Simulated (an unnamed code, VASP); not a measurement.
**One calculation of Pt3Au, two programs**

INCAR

```
PREC = Accurate ; ENCUT = 400
EDIFF = 1E-6 ; ISMEAR = -1
SIGMA = 0.08 ; LREAL = False
LASPH = True ; NELM = 120
ALGO = Normal ; ISIF = 2
LWAVE = False ; LCHARG = False
LDIPOL = True ; IDIPOL = 3
DIPOL = 0.5 0.5 0.500 ; GGA = PE
NBANDS = 28 ; GGA_COMPAT = False
NELMDL = -8
```

File KPOINTS:

```
Automatic mesh
0
Gamma
  13 13 1
```

File POSCAR:

```
Pt3Au
1.0
    2.8080030018      0.0000000000      0.0000000000
   -1.4040015009      2.4318019335      0.0000000000
    0.0000000000      0.0000000000     22.8782000000
Au Pt
1 3
Direct
    0.0000000000      0.0000000000      0.3495850144
    0.3333333333      0.6666666667      0.4503566078
    0.6666666667      0.3333333333      0.5496433921
    0.0000000000      0.0000000000      0.6504149850
```

Input for the unnamed code:

```yaml
crystal:
  lattice:
    - [2.8080030018, 0.0, 0.0]
    - [-1.4040015009, 2.4318019335, 0.0]
    - [0.0, 0.0, 22.8782]
  atoms:
    - { symbol: Au, position: [0.0, 0.0, 0.3495850144] }
    - { symbol: Pt, position: [0.3333333333, 0.6666666667, 0.4503566078] }
    - { symbol: Pt, position: [0.6666666667, 0.3333333333, 0.5496433921] }
    - { symbol: Pt, position: [0.0, 0.0, 0.650414985] }
kpoints:
  mp_grid: { grid: [13, 13, 1] }
scf:
  occupations: { method: fermi_dirac, width: 0.08 }
hamiltonian:
  xc: pbe
  pseudopotentials: { kind: paw }
output:
  forces: true
  stress: true
  eigenvalues: true
efield:
  axis: 3
  amplitude: 0
  dipole_correction: true
```

Alike in both runs: task single point; functional PBE; k mesh 13 × 13 × 1; occupations fermi-dirac, width 0.08 eV; no spin polarisation.

|  | VASP | unnamed code |
| --- | --- | --- |
| version | VASP 6.6.1 | unnamed code |
| potentials or method | VASP PAW PBE potentials, release 64 (Au, Pt) | PAW with the unnamed code's default frozen-core files, scalar-relativistic |
| plane-wave cutoff (eV) | 400 | 420 |
| valence electrons in the cell | 41 | 73 |

```csv
,VASP,unnamed code,unnamed code less VASP
rms of the force components (eV/Å),0.238,0.239,+0.0014
```

Atom by atom the forces differ by 0.007 eV/Å (rms over components). VASP's potentials hold 41 valence electrons a cell and the unnamed code's 73, so a difference there can come from the potentials and not from the codes.

Spin-orbit coupling is off throughout.

Time and hardware:

|  | unnamed code | VASP |
| --- | --- | --- |
| wall time | 8.8 s | not given |
| run on | 1 thread | 1 core |
| processor | Intel Xeon 6975P-C (Granite Rapids) | Intel Xeon 8481C |
| launch command | `dft run input.yaml --threads 1 --pin off --max-ram 3584MiB --backend cpu --events-out ev --progress --plain --runs-dir out` | `mpirun -np 1 vasp_std > vasp.out` |

Each time is that of a single run on a shared host, so it is rough. A run may also have computed things that aren't shown. The unnamed code was a development build.
